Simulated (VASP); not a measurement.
# BaO (Fm-3m) in VASP: single point with PBEsol

Aim: the single point of BaO with PBEsol.

Everything below comes from runs of VASP 6.6.1. Logs are shortened: lines on timing, memory, paths and dates and some standing lists are left out, and cuts for length are marked.

**1. The cell of the first run**

Symmetry: Fm-3m, No. 225, cubic system. Conventional cell: a = 5.490 Å, b = 5.490 Å, c = 5.490 Å, α = 90.00°, β = 90.00°, γ = 90.00°. Ba (site symmetry m-3m) has 6 O at 2.74 Å within 3.6 Å. Within 3.6 Å of O (site symmetry m-3m) lie 6 Ba at 2.74 Å.

**2. Single point, PBEsol**

Input file INCAR:

```
SYSTEM = BaO
PREC = Accurate ; ENCUT = 1340
EDIFF = 1E-6 ; ISMEAR = 0
SIGMA = 0.02 ; LREAL = .FALSE.
LASPH = .TRUE. ; NELM = 120
ALGO = Normal ; ISIF = 2
LWAVE = .FALSE. ; LCHARG = .FALSE.
GGA = PS ; NBANDS = 15
GGA_COMPAT = .FALSE.
```

Input file KPOINTS:

```
Automatic mesh
0
G
  8 8 8
  0 0 0
```

Input file POSCAR:

```
BaO
1.0
    0.0000000000      2.7449296473      2.7449296473
    2.7449296473      0.0000000000      2.7449296473
    2.7449296473      2.7449296473      0.0000000000
Ba O
1 1
Direct
    0.0000000000      0.0000000000      0.0000000000
    0.5000000000      0.5000000000      0.5000000000
```

Potentials or basis: VASP PAW PBE potentials, release 64 (Ba_sv, O_h).

The run is started by

```sh
cat potpaw_PBE.64/Ba_sv/POTCAR potpaw_PBE.64/O_h/POTCAR > POTCAR
mpirun -np 1 vasp_std > vasp.out
```

OUTCAR:

```text
SYSTEM = BaO
   PREC = Accurate
   ENCUT = 1340
   EDIFF = 1E-6
   ISMEAR = 0
   LREAL = .FALSE.
   LASPH = .TRUE.
   NELM = 120
   ISIF = 2
   GGA = PS

 ion  position               nearest neighbor table
   1  0.000  0.000  0.000-   2 2.74   2 2.74   2 2.74   2 2.74   2 2.74   2 2.74
   2  0.500  0.500  0.500-   1 2.74   1 2.74   1 2.74   1 2.74   1 2.74   1 2.74

  LATTYP: Found a face centered cubic cell.
 ALAT       =     5.4898592946

  Lattice vectors:

 A1 = (   0.0000000000,   2.7449296473,   2.7449296473)
 A2 = (   2.7449296473,   0.0000000000,   2.7449296473)
 A3 = (   2.7449296473,   2.7449296473,   0.0000000000)

Analysis of symmetry for initial positions (statically):
=====================================================================
 Subroutine PRICEL returns:
 Original cell was already a primitive cell.

 Routine SETGRP: Setting up the symmetry group for a
 face centered cubic supercell.

 Subroutine GETGRP returns: Found 48 space group operations
 (whereof 48 operations were pure point group operations)
 out of a pool of 48 trial point group operations.

The static configuration has the point symmetry O_h .

Analysis of symmetry for dynamics (positions and initial velocities):
=====================================================================
 Subroutine PRICEL returns:
 Original cell was already a primitive cell.

 Routine SETGRP: Setting up the symmetry group for a
 face centered cubic supercell.

 Subroutine GETGRP returns: Found 48 space group operations
 (whereof 48 operations were pure point group operations)
 out of a pool of 48 trial point group operations.

The dynamic configuration has the point symmetry O_h .

 Subroutine INISYM returns: Found 48 space group operations
 (whereof 48 operations are pure point group operations),
 and found     1 'primitive' translations

----------------------------------------------------------------------------------------

                                     Primitive cell

  volume of cell :      41.3641

  direct lattice vectors                    reciprocal lattice vectors
     0.000000000  2.744929647  2.744929647    -0.182154031  0.182154031  0.182154031
     2.744929647  0.000000000  2.744929647     0.182154031 -0.182154031  0.182154031
     2.744929647  2.744929647  0.000000000     0.182154031  0.182154031 -0.182154031

  length of vectors
     3.881916735  3.881916735  3.881916735     0.315500036  0.315500036  0.315500036

  position of ions in fractional coordinates (direct lattice)
     0.000000000  0.000000000  0.000000000
     0.500000000  0.500000000  0.500000000

  ion indices of the primitive-cell ions
   primitive index   ion index
                 1           1
                 2           2

----------------------------------------------------------------------------------------

 KPOINTS: Automatic mesh

Automatic generation of k-mesh.
 Grid dimensions read from file:
 generate k-points for:    8    8    8

 Generating k-lattice:

  Cartesian coordinates                     Fractional coordinates (reciprocal lattice)
    -0.022769254  0.022769254  0.022769254     0.125000000  0.000000000  0.000000000
     0.022769254 -0.022769254  0.022769254     0.000000000  0.125000000  0.000000000
     0.022769254  0.022769254 -0.022769254     0.000000000  0.000000000  0.125000000

  Length of vectors
     0.039437505  0.039437505  0.039437505

  Shift w.r.t. Gamma in fractional coordinates (k-lattice)
     0.000000000  0.000000000  0.000000000

 Subroutine IBZKPT returns following result:
 ===========================================

 Found     29 irreducible k-points:

 Following reciprocal coordinates:
            Coordinates               Weight
  0.000000  0.000000  0.000000      1.000000
  0.125000  0.000000  0.000000      8.000000
  0.250000  0.000000  0.000000      8.000000
  0.375000  0.000000  0.000000      8.000000
  0.500000  0.000000  0.000000      4.000000
  0.125000  0.125000  0.000000      6.000000
[... 16 lines left out ...]
  0.500000  0.250000  0.125000     48.000000
 -0.375000  0.250000  0.125000     24.000000
 [... further k-points ...]
   k-points           NKPTS =     29   k-points in BZ     NKDIM =     29   number of bands    NBANDS=     15
   number of dos      NEDOS =    301   number of ions     NIONS =      2
   total plane-waves  NPLWV = 110592
   dimension x,y,z NGX =    48 NGY =   48 NGZ =   48
   dimension x,y,z NGXF=    96 NGYF=   96 NGZF=   96
   ions per type =               1   1
   NGX,Y,Z   is equivalent  to a cutoff of  20.56, 20.56, 20.56 a.u.
   NGXF,Y,Z  is equivalent  to a cutoff of  41.11, 41.11, 41.11 a.u.
 SYSTEM =  BaO
   PREC   = accura    normal or accurate (medium, high low for compatibility)
   ISTART =      0    job   : 0-new  1-cont  2-samecut
   ICHARG =      2    charge: 1-file 2-atom 10-const
   ISPIN  =      1    spin polarized calculation?
   LNONCOLLINEAR =      F non collinear calculations
   LSORBIT =      F    spin-orbit coupling
   LASPH  =      T    aspherical Exc in radial PAW
   ENCUT  = 1340.0 eV  98.49 Ry    9.92 a.u.  11.59 11.59 11.59*2*pi/ulx,y,z
   NELM   =    120;   NELMIN=  2; NELMDL= -5     # of ELM steps
   EDIFF  = 0.1E-05   stopping-criterion for ELM
   LREAL  =      F    real-space projection
   EDIFFG = 0.1E-04   stopping-criterion for IOM
   NSW    =      0    number of steps for IOM
   IBRION =     -1    ionic relax: 0-MD 1-quasi-New 2-CG
   NFREE  =      0    steps in history (QN), initial steepest desc. (CG)
   ISIF   =      2    stress and relaxation
   ISYM   =      2    0-nonsym 1-usesym 2-fastsym
   POTIM  = 0.5000    time-step for ionic-motion
   TEBEG  =    0.0;   TEEND  =   0.0 temperature during run
   PSTRESS=    0.0 pullay stress
   NELECT =      16.0000    total number of electrons
   NUPDOWN=      -1.0000    fix difference up-down
   EMIN   =  10.00;   EMAX   =-10.00  energy-range for DOS
   EFERMI =   0.00;   METHOD = LEGACY
   ISMEAR =     0;   SIGMA  =   0.02  broadening in eV -4-tet -1-fermi 0-gaus
   EFERMI_NEDOS =   21; number of points for ismear=-14 and -15
   IALGO  =     38    algorithm
   IMIX   =      4    mixing-type and parameters
     AMIX     =   0.40;   BMIX     =  1.00
     AMIX_MAG =   1.60;   BMIX_MAG =  1.00
  volume/ion in A,a.u.               =      20.68       139.57
  Fermi-wavevector in a.u.,A,eV,Ry     =   1.192816  2.254096 19.358519  1.422811
  Thomas-Fermi vector in A             =   2.328846
   LORBIT       =      0    0 simple, 1 ext, 2 COOP (PROOUT), +10 PAW based schemes
   GGA     = PS    functional components
   LHFCALC =     F    Hartree Fock is set to
   AEXX    =    0.0000 exact exchange contribution
   IVDW    =     0    specifies the selected vdW correction
   LEPSILON=     F    determine dielectric tensor
   LRPA    =     F    only Hartree local field effects (RPA)
 non-spin polarized calculation
 Gauss-broadening in eV      SIGMA  =   0.02
  energy-cutoff  :     1340.00
  volume of cell :       41.36
 maximum number of plane-waves:      4645
 NGX is ok and might be reduce to    48

 number of electron      16.0000000 magnetization

 Free energy of the ion-electron system (eV)
  ---------------------------------------------------
  ext. energy  EPLUGINS =         0.00000000
  ---------------------------------------------------
  free energy    TOTEN  =       -12.39922002 eV

  energy without entropy =      -12.39922002  energy(sigma->0) =      -12.39922002

 E-fermi :   2.2347     XC(G=0):  -9.9818

 val. band max:        2.0839546205   @ k =   0.5000   0.5000   0.0000
 cond. band min:       3.8543690628   @ k =   0.5000   0.5000   0.0000
 fundamental gap:      1.7704144424
 Fermi energy:         2.2347272568

 k-point     1 :       0.0000    0.0000    0.0000
  band No.  band energies     occupation
      1     -23.7669      2.00000
      2     -12.9267      2.00000
      3      -8.2013      2.00000
      4      -8.2013      2.00000
      5      -8.2013      2.00000
      6       1.6567      2.00000
      7       1.6567      2.00000
      8       1.6567      2.00000
      9       5.5603      0.00000
     10       6.6958      0.00000
     11       6.6958      0.00000
     12       6.6958      0.00000
     13       9.0525      0.00000
     14       9.0525      0.00000
     15      11.8508      0.00000

 k-point     2 :       0.1250    0.0000    0.0000
  band No.  band energies     occupation
      1     -23.7258      2.00000
      2     -13.0458      2.00000
      3      -8.2395      2.00000
      4      -8.2208      2.00000
      5      -8.2208      2.00000
      6       1.3005      2.00000
      7       1.4428      2.00000
      8       1.4428      2.00000
      9       6.2144      0.00000
     10       6.5698      0.00000
     11       6.9979      0.00000
     12       6.9979      0.00000
     13       9.4745      0.00000
     14       9.4745      0.00000
     15      12.8580      0.00000

 k-point     3 :       0.2500    0.0000    0.0000
  band No.  band energies     occupation
      1     -23.6237      2.00000
      2     -13.3339      2.00000
      3      -8.3247      2.00000
      4      -8.2670      2.00000
      5      -8.2670      2.00000
      6       0.6397      2.00000
      7       0.9891      2.00000
      8       0.9891      2.00000
      9       6.4578      0.00000
     10       7.8178      0.00000
     11       7.8178      0.00000
     12       7.8569      0.00000
     13      10.5156      0.00000
     14      10.5156      0.00000
     15      15.0362      0.00000
[... 343 lines left out ...]
 k-point    23 :       0.5000    0.2500    0.1250
  band No.  band energies     occupation
      1     -23.4661      2.00000
      2     -13.5075      2.00000
      3      -8.8747      2.00000
      4      -8.7251      2.00000
      5      -8.3270      2.00000
      6       0.5135      2.00000
      7       0.7850      2.00000
      8       1.4578      2.00000
      9       6.1075      0.00000
     10       8.0577      0.00000
     11       9.5222      0.00000
     12       9.6567      0.00000
     13      11.7488      0.00000
     14      13.2116      0.00000
     15      14.9303      0.00000

 k-point    24 :      -0.3750    0.2500    0.1250
  band No.  band energies     occupation
      1     -23.4306      2.00000
      2     -13.5624      2.00000
      3      -8.8950      2.00000
      4      -8.8901      2.00000
      5      -8.3162      2.00000
      6       0.3988      2.00000
      7       1.0653      2.00000
      8       1.1299      2.00000
      9       6.8687      0.00000
     10       7.4853      0.00000
     11      10.0292      0.00000
     12      10.0481      0.00000
     13      12.3459      0.00000
     14      13.9569      0.00000
     15      14.3051      0.00000

 [... further k-points ...]

------------------------ aborting loop because EDIFF is reached ----------------------------------------

  FORCE on cell =-STRESS in cart. coord.  units (eV):
  Direction    XX          YY          ZZ          XY          YZ          ZX
  --------------------------------------------------------------------------------------
  -------------------------------------------------------------------------------------
  Total        0.4782785      0.4782785      0.4782785      0.0000000      0.0000000     -0.0000000
  in kB       18.5254101     18.5254101     18.5254101      0.0000000      0.0000000     -0.0000000
  external PRESSURE =      18.5254101 kB  Pullay stress =       0.0000000 kB

 VOLUME and BASIS-vectors are now :
 -----------------------------------------------------------------------------
  energy-cutoff  :     1340.00
  volume of cell :       41.36
      direct lattice vectors                 reciprocal lattice vectors
     0.000000000  2.744929647  2.744929647    -0.182154031  0.182154031  0.182154031
     2.744929647  0.000000000  2.744929647     0.182154031 -0.182154031  0.182154031
     2.744929647  2.744929647  0.000000000     0.182154031  0.182154031 -0.182154031

 POSITION                                       TOTAL-FORCE (eV/Angst)
 -----------------------------------------------------------------------------------
      0.00000      0.00000      0.00000        -0.000000     -0.000000      0.000000
      2.74493      2.74493      2.74493         0.000000      0.000000     -0.000000
 -----------------------------------------------------------------------------------
    total drift:                               -0.000000     -0.000000     -0.000000

  FREE ENERGIE OF THE ION-ELECTRON SYSTEM (eV)
  ---------------------------------------------------
  free  energy   TOTEN  =       -12.3992200221 eV

  energy  without entropy=      -12.3992200221  energy(sigma->0) =      -12.39922002
```

Run time: 52 s. Hardware: 1 thread of AMD EPYC 7R13 (Zen 3), shared host; peak memory 0.33 GiB.

What came out:

| Property | Result |
| --- | --- |
| Free energy | -12.3992 eV |
| Pressure | 1.9 GPa |
| Band gap on the k mesh | 1.77 eV |

Levels at points of the mesh, in eV from the valence-band top:
```tsv
k point	band 6	band 7	band 8	band 9	band 10	band 11
(0.00, 0.00, 0.00)	-0.43	-0.43	-0.43	3.48	4.61	4.61
(0.50, 0.00, 0.00)	-2.17	-1.63	-1.63	4.88	7.22	7.22
(0.50, 0.50, 0.00)	-0.20	-0.20	0.00	1.77	6.03	9.02
```

Caveat: the PAW data sets were made with another functional, which shifts forces and pressure a little; spin-orbit coupling is left out, which moves the levels of the heavy elements. A k mesh can miss the band edges.
